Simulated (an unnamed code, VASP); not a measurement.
# Zn in VASP and in the unnamed code

```xyz
2
Lattice="2.5927 0.0000 0.0000 -1.2963 2.2453 0.0000 0.0000 0.0000 4.8951" Properties=species:S:1:pos:R:3 pbc="T T T"
Zn    0.0000    1.4969    1.2238
Zn    1.2963    0.7484    3.6713
```

Alike in both runs: task relaxation of cell and atoms; functional PBEsol; k mesh 18 × 18 × 8; occupations fermi-dirac, width 0.15 eV; no spin polarisation.

```csv
,VASP,unnamed code
version,VASP 6.6.1,unnamed code
potentials or method,"VASP PAW PBE potentials, release 64 (Zn)","scalar-relativistic, plane waves, PAW"
plane-wave cutoff (eV),600,420
valence electrons in the cell,24,24
```

```tsv
	VASP	unnamed code	unnamed code less VASP
gap on the k mesh at the Fermi level, each at its own relaxed structure (eV)	none	none	-
relaxed volume (Å³/atom)	14.27	14.21	-0.064
relaxed length of the cell vector where the two differ most in proportion (Å)	2.608	2.603	-0.0053
```

VASP's potentials were made for PBE, not for PBEsol. A gap of «none» marks a metal or a gap that the smearing closes.

How long it took:

- unnamed code: 33 s of wall time on 2 threads of an Arm Neoverse N1, started by `dft run input.yaml --threads 2 --pin off --max-ram 5120MiB --backend cpu --events-out ev --progress --plain --runs-dir out`.

Each run was timed once on a host shared with other jobs, which can slow it. The unnamed code's time covers its whole relaxation, of 8 steps. The unnamed code was a development build.
